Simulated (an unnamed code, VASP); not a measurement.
## MnO in VASP and in the unnamed code

The input INCAR:

```
AGGAC    = 1.0          
AGGAX    = 1.0          
ALDAC    = 0.0          
ALDAX    = 1.0          
ALGO     = Normal         # electronic algorithm
EDIFF    = 1E-6           # SCF threshold, eV
EDIFFG   = -0.01          # ionic threshold
ENCUT    = 600            # plane-wave cutoff, eV
GGA      = B5             # functional
IBRION   = 2              # ionic algorithm
ISIF     = 3              # what is computed and relaxed
ISMEAR   = -1             # smearing method
ISPIN    = 2              # spin polarisation
IVDW     = 12             # dispersion correction
LASPH    = True           # aspherical terms in the spheres
LCHARG   = False          # write CHGCAR
LMAXMIX  = 4              # l up to which the mixer works
LORBIT   = 11             # projections on sites
LREAL    = False          # projectors in reciprocal space
LWAVE    = False          # write WAVECAR
MAGMOM   = 4 0            # initial moments
NELM     = 150            # most SCF steps
NSW      = 60             # ionic steps
PREC     = Accurate       # precision mode
SIGMA    = 0.05           # smearing width, eV
VDW_A1   = 0.4298       
VDW_A2   = 4.2359       
VDW_S6   = 1.0          
VDW_S8   = 2.6996
```

KPOINTS

```
k-points
0
Gamma
  10 10 10
```

Contents of POSCAR:

```
MnO
1.0
    0.0000000000      2.2239077028      2.2239077028
    2.2239077028      0.0000000000      2.2239077028
    2.2239077028      2.2239077028      0.0000000000
Mn O
1 1
Direct
    0.0000000000      0.0000000000      0.0000000000
    0.5000000000      0.5000000000      0.5000000000
```

Contents of input.yaml:

```yaml
crystal:
  lattice:
    - [0.0, 2.2239077028, 2.2239077028]
    - [2.2239077028, 0.0, 2.2239077028]
    - [2.2239077028, 2.2239077028, 0.0]
  atoms:
    - { symbol: Mn, position: [0.0, 0.0, 0.0], spin: 4.0 }
    - { symbol: O, position: [0.5, 0.5, 0.5] }
hamiltonian:
  xc: blyp
  pseudopotentials: { kind: paw }
  dispersion: d3bj
magnetization:
  spin_polarized: true
kpoints:
  mp_grid: { grid: [10, 10, 10] }
scf:
  occupations: { method: fermi_dirac, width: 0.05 }
output:
  forces: true
  stress: true
  write_density: true
  write_potential: true
  elf: true
  volumetric_format: npy
relax:
  f_tol: 0.01
  max_steps: 40
  cell: { stress_tol: 0.05 }
```

Alike in both runs: task relaxation of cell and atoms; functional BLYP; dispersion D3(BJ); k mesh 10 × 10 × 10; occupations fermi-dirac, width 0.05 eV; collinear spin.

|  | VASP | unnamed code |
| --- | --- | --- |
| version | VASP 6.6.1 | unnamed code |
| potentials or method | VASP PAW PBE potentials, release 64 (Mn_pv, O) | unnamed-code PAW |
| plane-wave cutoff (eV) | 600 | 420 |
| valence electrons in the cell | 19 | 21 |

VASP gave:

- gap on the k mesh at the Fermi level, each at its own relaxed structure (eV): none
- net moment per atom (μB): 2.50
- size of the moment on the site where the two differ most (μB): 4.54
- relaxed volume (Å³/atom): 19.39
- relaxed length of the cell vector where the two differ most in proportion (Å): 3.799

Estimate the unnamed code's values.

gap on the k mesh at the Fermi level, each at its own relaxed structure (eV): none; net moment per atom (μB): 2.36; size of the moment on the site where the two differ most (μB): 4.02; relaxed volume (Å³/atom): 11.05; relaxed length of the cell vector where the two differ most in proportion (Å): 3.150.

The net moments are unlike, so the other rows may belong to different states. VASP's potentials were made for PBE, not for BLYP. Site moments also hang on the region over which each program counts them. A gap of «none» marks a metal or a gap that the smearing closes. VASP's potentials hold 19 valence electrons a cell and the unnamed code's 21, so a difference there can come from the potentials and not from the codes.

Noted on VASP's run: the volume moved by over 15 %. Noted on the unnamed code's run: the plane-wave basis is chosen anew once the cell has moved, so the energies of steps on either side of that aren't comparable.

Cost of the runs:

|  | VASP | unnamed code |
| --- | --- | --- |
| wall time | not given | 40 s |
| run on | 1 core | 2 threads |
| processor | Intel Xeon Platinum 8488C (Sapphire Rapids) | Arm Neoverse V1 |
| launch command | `mpirun -np 1 vasp_std > vasp.out` | `dft run input.yaml --threads 2 --pin off --max-ram 5632MiB --backend cpu --events-out ev --progress --plain --runs-dir out` |

Each time is that of a single run on a host shared with other jobs, which can slow it. The unnamed code's time covers its whole relaxation, of 29 steps. The unnamed code was a development build.
